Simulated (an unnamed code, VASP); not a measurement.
**One calculation of Cd2SO, two programs**

The input POSCAR:

```
Cd2SO
1.0
    3.9189704526      0.0000000000      0.0000000000
    0.0000000000      3.9189704526      0.0000000000
    0.0000000000      0.0000000000      5.2880412584
O Cd S
1 2 1
Direct
    0.0000000000      0.0000000000      0.0000000000
    0.0000000000      0.5000000000      0.7968472731
    0.5000000000      0.0000000000      0.2031527269
    0.5000000000      0.5000000000      0.5000000000
```

INCAR.step1

```
SYSTEM = Cd2SO
ALGO = Normal ; EDIFF = 1E-5
ENCUT = 660 ; GGA = PE
GGA_COMPAT = .FALSE. ; ISMEAR = -1
LASPH = .TRUE. ; LCHARG = .FALSE.
LREAL = .FALSE. ; LWAVE = .TRUE.
NBANDS = 34 ; NELM = 120
PREC = Accurate ; SIGMA = 0.02
```

File INCAR.step2:

```
SYSTEM = Cd2SO
ALGO = Normal ; EDIFF = 1E-6
ENCUT = 660 ; GGA_COMPAT = .FALSE.
ISIF = 2 ; ISMEAR = -1
ISTART = 1 ; LASPH = .TRUE.
LCHARG = .TRUE. ; LELF = .TRUE.
LMIXTAU = .TRUE. ; LREAL = .FALSE.
LVHAR = .TRUE. ; LWAVE = .FALSE.
METAGGA = R2SCAN ; NBANDS = 34
NELM = 120 ; PREC = Accurate
SIGMA = 0.02
```

KPOINTS

```
k-points
0
G
  6 6 6
  0 0 0
```

Input for the unnamed code:

```yaml
crystal:
  lattice:
    - [3.9189704526, 0.0, 0.0]
    - [0.0, 3.9189704526, 0.0]
    - [0.0, 0.0, 5.2880412584]
  atoms:
    - { symbol: O, position: [0.0, 0.0, 0.0] }
    - { symbol: Cd, position: [0.0, 0.5, 0.7968472731] }
    - { symbol: S, position: [0.5, 0.5, 0.5] }
    - { symbol: Cd, position: [0.5, 0.0, 0.2031527269] }
kpoints:
  mp_grid: { grid: [6, 6, 6] }
  band_path:
    path:
      - [0.0, 0.0, 0.0]
      - [0.0, 0.5, 0.0]
      - [0.5, 0.5, 0.0]
      - [0.0, 0.0, 0.5]
      - [0.0, 0.5, 0.5]
      - [0.5, 0.5, 0.5]
    npoints: 1
hamiltonian:
  xc: r2scan
scf:
  occupations: { method: fermi_dirac, width: 0.02 }
  n_extra_bands: 5
output:
  forces: true
  stress: true
  eigenvalues: true
```

Alike in both runs: task single point; functional r2SCAN; k mesh 6 × 6 × 6; occupations fermi-dirac, width 0.02 eV; no spin polarisation.

|  | VASP | unnamed code |
| --- | --- | --- |
| version | VASP 6.6.1 | unnamed code |
| potentials or method | VASP PAW PBE potentials, release 64 (O, Cd_sv_GW, S) | plane waves, PAW |
| plane-wave cutoff (eV) | 660 | 500 |
| valence electrons in the cell | 52 | 52 |

```csv
,VASP,unnamed code,unnamed code less VASP
pressure (GPa),-0.2,0.0,+0.19
rms of the force components (eV/Å),0.003,0.000,-0.0030
```

VASP's potentials were made for PBE, not for r2SCAN. With one functional, cell and mesh, what is left measures potentials, basis and numerics.
